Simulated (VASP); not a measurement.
# CrB3S2 (P6/mmm) in VASP: notebook

CrB3S2 is run at these levels: PBE; tasks: single point.

Everything below comes from runs of VASP 6.6.1. Logs are shortened: lines on timing, memory, paths and dates and some standing lists are left out, and cuts for length are marked.

## 1. The cell of the first run

The structure is hexagonal, space group P6/mmm (No. 191). Conventional cell: a = 4.003 Å, b = 4.003 Å, c = 7.286 Å, α = 90.00°, β = 90.00°, γ = 120.00°. Within 2.7 Å of Cr (site symmetry 6/mmm) lie 6 B at 2.00 Å and 2 S at 2.19 Å. B (site symmetry mmm) has 4 B at 2.00 Å and 2 Cr at 2.00 Å within 2.7 Å. S (site symmetry 6mm) has 1 Cr at 2.19 Å and 1 S at 2.90 Å and 6 B at 2.97 Å within 3.0 Å.

The cell was generated, and may not be a known phase.

## 2. Single point, PBE

INCAR

```
ALGO = Normal ; EDIFF = 1E-7
ENCUT = 520 ; GGA = PE
ISIF = 2 ; ISMEAR = 0
LASPH = T ; LCHARG = F
LREAL = F ; LWAVE = F
NBANDS = 26 ; NELM = 80
PREC = Accurate ; SIGMA = 0.1
```

KPOINTS

```
k-points
0
Gamma
  12 12 6
```

POSCAR

```
CrB3S2
1.0
    4.0028749702      0.0000000000      0.0000000000
   -2.0014374851      3.4665914123      0.0000000000
    0.0000000000      0.0000000000      7.2863172830
Cr B S
1 3 2
Direct
    0.0000000000      0.0000000000      0.0000000000
    0.5000000000      0.0000000000      0.0000000000
    0.0000000000      0.5000000000      0.0000000000
    0.5000000000      0.5000000000      0.0000000000
    0.0000000000      0.0000000000      0.6993452533
    0.0000000000      0.0000000000      0.3006547467
```

Potentials or basis: VASP PAW PBE potentials, release 64 (Cr_pv, B, S).

On the command line:

```
$ cat potpaw_PBE.64/Cr_pv/POTCAR potpaw_PBE.64/B/POTCAR potpaw_PBE.64/S/POTCAR > POTCAR
$ mpirun -np 1 vasp_std > vasp.out
```

OUTCAR:

```text
EDIFF = 1E-7
   ENCUT = 520
   GGA = PE
   ISIF = 2
   ISMEAR = 0
   LASPH = T
   LREAL = F
   NELM = 80
   PREC = Accurate

 ion  position               nearest neighbor table
   1  0.000  0.000  0.000-   3 2.00   4 2.00   3 2.00   4 2.00   2 2.00   2 2.00   6 2.19   5 2.19

   2  0.500  0.000  0.000-   3 2.00   4 2.00   4 2.00   3 2.00   1 2.00   1 2.00
   3  0.000  0.500  0.000-   1 2.00   2 2.00   1 2.00   2 2.00   4 2.00   4 2.00
   4  0.500  0.500  0.000-   1 2.00   2 2.00   2 2.00   1 2.00   3 2.00   3 2.00
   5  0.000  0.000  0.699-   1 2.19
   6  0.000  0.000  0.301-   1 2.19

  LATTYP: Found a hexagonal cell.
 ALAT       =     4.0028749702
 C/A-ratio  =     1.8202710145

  Lattice vectors:

 A1 = (   4.0028749702,   0.0000000000,   0.0000000000)
 A2 = (  -2.0014374851,   3.4665914123,   0.0000000000)
 A3 = (   0.0000000000,   0.0000000000,   7.2863172830)

Analysis of symmetry for initial positions (statically):
=====================================================================
 Subroutine PRICEL returns:
 Original cell was already a primitive cell.

 Routine SETGRP: Setting up the symmetry group for a
 hexagonal supercell.

 Subroutine GETGRP returns: Found 24 space group operations
 (whereof 24 operations were pure point group operations)
 out of a pool of 24 trial point group operations.

The static configuration has the point symmetry D_6h.

Analysis of symmetry for dynamics (positions and initial velocities):
=====================================================================
 Subroutine PRICEL returns:
 Original cell was already a primitive cell.

 Routine SETGRP: Setting up the symmetry group for a
 hexagonal supercell.

 Subroutine GETGRP returns: Found 24 space group operations
 (whereof 24 operations were pure point group operations)
 out of a pool of 24 trial point group operations.

The dynamic configuration has the point symmetry D_6h.

 Subroutine INISYM returns: Found 24 space group operations
 (whereof 24 operations are pure point group operations),
 and found     1 'primitive' translations

----------------------------------------------------------------------------------------

                                     Primitive cell

  volume of cell :     101.1074

  direct lattice vectors                    reciprocal lattice vectors
[... 92 lines left out ...]
   LASPH  =      T    aspherical Exc in radial PAW
   ENCUT  =  520.0 eV  38.22 Ry    6.18 a.u.   7.44  7.44 13.55*2*pi/ulx,y,z
   NELM   =     80;   NELMIN=  2; NELMDL= -5     # of ELM steps
   EDIFF  = 0.1E-06   stopping-criterion for ELM
   LREAL  =      F    real-space projection
   EDIFFG = 0.1E-05   stopping-criterion for IOM
   NSW    =      0    number of steps for IOM
   IBRION =     -1    ionic relax: 0-MD 1-quasi-New 2-CG
   NFREE  =      0    steps in history (QN), initial steepest desc. (CG)
   ISIF   =      2    stress and relaxation
   ISYM   =      2    0-nonsym 1-usesym 2-fastsym
   POTIM  = 0.5000    time-step for ionic-motion
   TEBEG  =    0.0;   TEEND  =   0.0 temperature during run
   PSTRESS=    0.0 pullay stress
   NELECT =      33.0000    total number of electrons
   NUPDOWN=      -1.0000    fix difference up-down
   EMIN   =  10.00;   EMAX   =-10.00  energy-range for DOS
   EFERMI =   0.00;   METHOD = LEGACY
   ISMEAR =     0;   SIGMA  =   0.10  broadening in eV -4-tet -1-fermi 0-gaus
   EFERMI_NEDOS =   21; number of points for ismear=-14 and -15
   IALGO  =     38    algorithm
   IMIX   =      4    mixing-type and parameters
     AMIX     =   0.40;   BMIX     =  1.00
     AMIX_MAG =   1.60;   BMIX_MAG =  1.00
  volume/ion in A,a.u.               =      16.85       113.72
  Fermi-wavevector in a.u.,A,eV,Ry     =   1.127159  2.130022 17.286034  1.270488
  Thomas-Fermi vector in A             =   2.263844
   LORBIT       =      0    0 simple, 1 ext, 2 COOP (PROOUT), +10 PAW based schemes
   GGA     = PE    functional components
   LHFCALC =     F    Hartree Fock is set to
   AEXX    =    0.0000 exact exchange contribution
   IVDW    =     0    specifies the selected vdW correction
   LEPSILON=     F    determine dielectric tensor
   LRPA    =     F    only Hartree local field effects (RPA)
 non-spin polarized calculation
 Gauss-broadening in eV      SIGMA  =   0.10
  energy-cutoff  :      520.00
  volume of cell :      101.11
 maximum number of plane-waves:      2751
 NGX is ok and might be reduce to    30
   NGX = 15   NGY = 15   NGZ = 27

 number of electron      33.0000003 magnetization

 Free energy of the ion-electron system (eV)
  ---------------------------------------------------
  ext. energy  EPLUGINS =         0.00000000
  ---------------------------------------------------
  free energy    TOTEN  =       -34.25276837 eV

  energy without entropy =      -34.23421946  energy(sigma->0) =      -34.24349392

 E-fermi :   2.8349     XC(G=0):  -9.0974

 val. band max:        2.8321436425   @ k =   0.2500   0.1667   0.3333
 cond. band min:       2.8425747706   @ k =   0.4167  -0.0000   0.5000
 fundamental gap:      0.0104311281
 Fermi energy:         2.8349285500

 k-point     1 :       0.0000    0.0000    0.0000
  band No.  band energies     occupation
      1     -40.5525      2.00000
      2     -40.2308      2.00000
      3     -40.2308      2.00000
      4     -10.4041      2.00000
      5      -9.0359      2.00000
      6      -8.0033      2.00000
[... 685 lines left out ...]
     25       8.8082      0.00000
     26      10.1371      0.00000

 [... further k-points ...]
[... 5 lines left out ...]
  --------------------------------------------------------------------------------------
  -------------------------------------------------------------------------------------
  Total       -0.0705345     -0.0705345     -0.1536724      0.0000000     -0.0000000      0.0000000
  in kB       -1.1177103     -1.1177103     -2.4351383      0.0000000     -0.0000000      0.0000000
  external PRESSURE =      -1.5568530 kB  Pullay stress =       0.0000000 kB

 VOLUME and BASIS-vectors are now :
 -----------------------------------------------------------------------------
  energy-cutoff  :      520.00
  volume of cell :      101.11
      direct lattice vectors                 reciprocal lattice vectors
     4.002874970  0.000000000  0.000000000     0.249820443  0.144233900  0.000000000
    -2.001437485  3.466591412  0.000000000     0.000000000  0.288467801  0.000000000
     0.000000000  0.000000000  7.286317283     0.000000000  0.000000000  0.137243543

 POSITION                                       TOTAL-FORCE (eV/Angst)
 -----------------------------------------------------------------------------------
      0.00000      0.00000      0.00000        -0.000000     -0.000000      0.000000
      2.00144      0.00000      0.00000        -0.000000     -0.000000      0.000000
     -1.00072      1.73330      0.00000        -0.000000     -0.000000      0.000000
      1.00072      1.73330      0.00000        -0.000000     -0.000000      0.000000
      0.00000      0.00000      5.09565        -0.000000     -0.000000      0.034354
      0.00000      0.00000      2.19067         0.000000      0.000000     -0.034354
 -----------------------------------------------------------------------------------
    total drift:                               -0.000000     -0.000000      0.000000

  FREE ENERGIE OF THE ION-ELECTRON SYSTEM (eV)
  ---------------------------------------------------
  free  energy   TOTEN  =       -34.2527683696 eV

  energy  without entropy=      -34.2342194622  energy(sigma->0) =      -34.24349392
```

stdout:

```text
POSCAR found type information on POSCAR CrB S
 POSCAR found :  3 types and       6 ions
 scaLAPACK will be used
 LDA part: xc-table for (Slater+PW92), standard interpolation
 POSCAR, INCAR and KPOINTS ok, starting setup
 FFT: planning ... GRIDC
 FFT: planning ... GRID_SOFT
 FFT: planning ... GRID
 WAVECAR not read
 entering main loop
```

Wall time 7.8 min (1 thread of Intel Xeon Platinum 8259CL at 2.50GHz (Skylake/Cascade Lake), shared host); peak memory 0.33 GiB.

Results:

```yaml
Free_energy: -34.2528 eV
Pressure: -0.2 GPa
Largest_force: 0.034 eV/Å
Band_gap_on_the_k_mesh: zero (an odd number of electrons rules out a gap without spin polarisation)
```

Forces in eV/Å, atoms in the order of the input:
```
Cr   0.000  0.000  0.000
B    0.000  0.000  0.000
B    0.000  0.000  0.000
B    0.000  0.000  0.000
S    0.000  0.000  0.034
S    0.000  0.000 -0.034
```

Stress tensor (GPa, compression positive):
```
-0.11  0.00  0.00
 0.00 -0.11  0.00
 0.00  0.00 -0.24
```

Levels at points of the mesh, in eV from the Fermi level:
```csv
k point,band 13,band 14,band 15,band 16,band 17,band 18,band 19,band 20
"(0.00, 0.00, 0.00)",-2.80,-2.13,-2.13,-0.11,-0.11,1.06,1.14,1.14
"(0.50, 0.00, 0.00)",-2.70,-2.32,-1.27,-0.52,0.20,0.94,1.38,1.73
"(0.00, 0.00, 0.50)",-2.68,-2.27,-2.27,-0.42,0.31,0.31,0.76,0.76
"(0.50, 0.00, 0.50)",-2.84,-2.58,-1.62,-0.56,-0.01,0.50,1.25,1.41
```

Caveat: this functional lacks dispersion, which binds layers or chains, so the pressure and a relaxed spacing across them are unreliable; an odd number of electrons without spin polarisation forces a metal; a magnetic or distorted state may lie lower; the run has no spin polarisation. Spin polarisation is off, so any magnetic state and its effect on volume and gap are missing.

## 3. Single point, PBE, collinear spin, ferromagnetic start

This run uses another cell than the first one, of 13.22 Å³/atom.

INCAR

```
SYSTEM = CrB3S2
PREC = Accurate ; ENCUT = 520
EDIFF = 1E-7 ; ISMEAR = 0
SIGMA = 0.1 ; LREAL = .FALSE.
LASPH = .TRUE. ; NELM = 150
ALGO = Normal ; ISIF = 2
LWAVE = .FALSE. ; LCHARG = .TRUE.
ISPIN = 2 ; MAGMOM = 3 0 0 0 0 0
LORBIT = 11 ; LMAXMIX = 4
GGA = PE ; LELF = .TRUE.
LVHAR = .TRUE. ; NBANDS = 30
```

KPOINTS

```
regular mesh
0
G
  6 6 4
  0 0 0
```

POSCAR

```
CrB3S2
1.0
    3.7285044200      0.0000000000      0.0000000000
   -1.8642522100      3.2289795500      0.0000000000
    0.0000000000      0.0000000000      6.5884165000
Cr B S
1 3 2
Direct
    0.0000000000      0.0000000000      0.0000000000
    0.5000000000      0.0000000000      0.0000000000
    0.0000000000      0.5000000000      0.0000000000
    0.5000000000      0.5000000000      0.0000000000
    0.0000000000      0.0000000000      0.7254274200
    0.0000000000      0.0000000000      0.2745725800
```

Potentials or basis: VASP PAW PBE potentials, release 64 (Cr_pv, B, S).

On the command line:

```
$ cat potpaw_PBE.64/Cr_pv/POTCAR potpaw_PBE.64/B/POTCAR potpaw_PBE.64/S/POTCAR > POTCAR
$ mpirun -np 1 vasp_std > vasp.out
```

Wall time 2.7 min (1 thread of Intel Xeon Platinum 8259CL at 2.50GHz (Skylake/Cascade Lake), shared host); peak memory 0.26 GiB.

The run converged. Its results:

| Item | Value |
| --- | --- |
| Free energy | -29.0686 eV |
| Pressure | 56.7 GPa |
| Largest force | 12.932 eV/Å |
| Net moment | 0.00 μB per cell |
| Valence electrons inside the program's atomic spheres | Cr 13.27; B 1.97; S 3.74 |

Forces on the atoms (eV/Å):
```
Cr    0.000   0.000   0.000
B     0.000   0.000   0.000
B     0.000   0.000   0.000
B     0.000   0.000   0.000
S     0.000   0.000 -12.932
S     0.000   0.000  12.932
```

Stress tensor (GPa, compression positive):
```
36.41  0.00  0.00
 0.00 36.41  0.00
 0.00  0.00 97.16
```

Levels at points of the mesh, in eV from the Fermi level:
Spin up:
```
           k point  band 13  band 14  band 15  band 16  band 17  band 18  band 19  band 20
(0.00, 0.00, 0.00)    -4.36    -4.36    -4.01    -0.02    -0.02     0.87     1.66     1.66
(0.50, 0.00, 0.00)    -4.22    -3.47    -1.84    -0.37     0.29     0.94     1.36     1.39
(0.00, 0.00, 0.50)    -4.56    -4.29    -4.29    -0.59     0.33     0.33     1.20     1.20
(0.50, 0.00, 0.50)    -4.22    -3.81    -2.80    -0.75     0.06     0.33     0.81     1.42
```
Spin down:
| k point | band 12 | band 13 | band 14 | band 15 | band 16 | band 17 | band 18 | band 19 | band 20 | band 21 |
| --- | --- | --- | --- | --- | --- | --- | --- | --- | --- | --- |
| (0.00, 0.00, 0.00) | -4.83 | -4.36 | -4.36 | -4.00 | -0.02 | -0.02 | 0.87 | 1.66 | 1.66 | 3.19 |
| (0.50, 0.00, 0.00) | -5.33 | -4.22 | -3.47 | -1.84 | -0.37 | 0.29 | 0.94 | 1.36 | 1.39 | 2.67 |
| (0.00, 0.00, 0.50) | -4.89 | -4.56 | -4.29 | -4.29 | -0.59 | 0.33 | 0.33 | 1.20 | 1.20 | 3.15 |
| (0.50, 0.00, 0.50) | -4.23 | -4.22 | -3.81 | -2.80 | -0.75 | 0.06 | 0.33 | 0.81 | 1.42 | 2.54 |

Caveat: the stress differs along the axes, from 36 to 97 GPa; the moments typed at the start vanished in this run; this functional lacks dispersion, which binds layers or chains, so the pressure and a relaxed spacing across them are unreliable; forces of over 1 eV/Å act on the atoms, so gaps and moduli don't describe the material at rest. With open d or f shells a metallic result of PBE can be an artefact of self-interaction; +U or a hybrid may open a gap.

The gap in the log of VASP goes by the Fermi energy; the results here count the filled bands.